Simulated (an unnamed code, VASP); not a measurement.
Cu12H: VASP beside the unnamed code

Contents of INCAR:

```
PREC     = Accurate       # precision mode
ENCUT    = 520            # plane-wave cutoff, eV
EDIFF    = 1E-6           # SCF threshold, eV
ISMEAR   = 0              # smearing method
SIGMA    = 0.1            # smearing width, eV
LREAL    = F              # projectors in reciprocal space
LASPH    = T              # aspherical terms in the spheres
NELM     = 80             # most SCF steps
ALGO     = Normal         # electronic algorithm
ISIF     = 2              # what is computed and relaxed
LWAVE    = F              # write WAVECAR
LCHARG   = T              # write CHGCAR
LDIPOL   = T            
IDIPOL   = 3            
DIPOL    = 0.5 0.5 0.295
GGA      = PE             # functional
IVDW     = 12             # dispersion correction
LELF     = T              # ELF
LVHAR    = T            
LVACPOTAV= T            
NBANDS   = 78             # bands
```

Contents of KPOINTS:

```
Automatic mesh
0
Gamma
  5 5 1
```

File POSCAR:

```
Cu12H
1.0
    5.0378287988      0.0000000000      0.0000000000
    0.0000000000      5.0378287988      0.0000000000
    0.0000000000      0.0000000000     20.6622829064
Cu H
12 1
Direct
    0.2500000000      0.2500000000      0.1935894508
    0.2500000000      0.7500000000      0.1935894508
    0.7500000000      0.2500000000      0.1935894508
    0.7500000000      0.7500000000      0.1935894508
    0.0000000000      0.0000000000      0.2797919997
    0.0000000000      0.5000000000      0.2797919997
    0.5000000000      0.0000000000      0.2797919997
    0.5000000000      0.5000000000      0.2797919997
    0.2500000000      0.2500000000      0.3659945486
    0.2500000000      0.7500000000      0.3659945486
    0.7500000000      0.2500000000      0.3659945486
    0.7500000000      0.7500000000      0.3659945486
    0.3333333333      0.3333333333      0.4724687466
```

Input for the unnamed code:

```yaml
crystal:
  lattice:
    - [5.0378287988, 0.0, 0.0]
    - [0.0, 5.0378287988, 0.0]
    - [0.0, 0.0, 20.6622829064]
  atoms:
    - { symbol: Cu, position: [0.25, 0.25, 0.1935894508] }
    - { symbol: Cu, position: [0.25, 0.75, 0.1935894508] }
    - { symbol: Cu, position: [0.75, 0.25, 0.1935894508] }
    - { symbol: Cu, position: [0.75, 0.75, 0.1935894508] }
    - { symbol: Cu, position: [0.0, 0.0, 0.2797919997] }
    - { symbol: Cu, position: [0.0, 0.5, 0.2797919997] }
    - { symbol: Cu, position: [0.5, 0.0, 0.2797919997] }
    - { symbol: Cu, position: [0.5, 0.5, 0.2797919997] }
    - { symbol: Cu, position: [0.25, 0.25, 0.3659945486] }
    - { symbol: Cu, position: [0.25, 0.75, 0.3659945486] }
    - { symbol: Cu, position: [0.75, 0.25, 0.3659945486] }
    - { symbol: Cu, position: [0.75, 0.75, 0.3659945486] }
    - { symbol: H, position: [0.3333333333, 0.3333333333, 0.4724687466] }
basis:
  ecutwfc: 420
kpoints:
  mp_grid: { grid: [5, 5, 1] }
hamiltonian:
  xc: pbe
  pseudopotentials: { kind: paw, paw: { folder: soft_1 } }
  dispersion: d3bj
scf:
  occupations: { method: gaussian, width: 0.1 }
output:
  forces: true
  eigenvalues: true
  write_density: true
  write_potential: true
  elf: true
  volumetric_format: npy
efield:
  axis: 3
  dipole_correction: true
  ramp_width: 0.04
```

Alike in both runs: task single point; functional PBE; dispersion D3(BJ); k mesh 5 × 5 × 1; occupations gaussian, width 0.1 eV; no spin polarisation.

|  | VASP | unnamed code |
| --- | --- | --- |
| version | VASP 6.6.1 | unnamed code |
| potentials or method | VASP PAW PBE potentials, release 64 (Cu, H) | scalar-relativistic, plane waves, PAW |
| plane-wave cutoff (eV) | 520 | 420 |
| valence electrons in the cell | 133 | 229 |

VASP gave:

| Quantity | Value |
| --- | --- |
| gap on the k mesh at the Fermi level (eV) | none |
| rms of the force components (eV/Å) | 0.385 |
| work function, face that differs most (eV) | 4.51 |

Question: Estimate the unnamed code's values.

Answer: gap on the k mesh at the Fermi level (eV): none; rms of the force components (eV/Å): 0.383; work function, face that differs most (eV): 4.53.

Atom by atom the forces differ by 0.015 eV/Å (rms over components). A gap of «none» marks a metal or a gap that the smearing closes. VASP's potentials hold 133 valence electrons a cell and the unnamed code's 229, so a difference there can come from the potentials and not from the codes. The unnamed code's warnings: xc potential rough in thin density.

Cost of the runs:

- unnamed code: 46 s of wall time on 4 threads of an Arm Neoverse V1, started by `dft run input.yaml --threads 4 --pin off --max-ram 12288MiB --backend cpu --events-out ev --progress --plain --runs-dir out`.

Each run was timed once on a host shared with other jobs, which can slow it. A time includes anything else that the run computed. The unnamed code was a development build. These times show the scale of the cost.
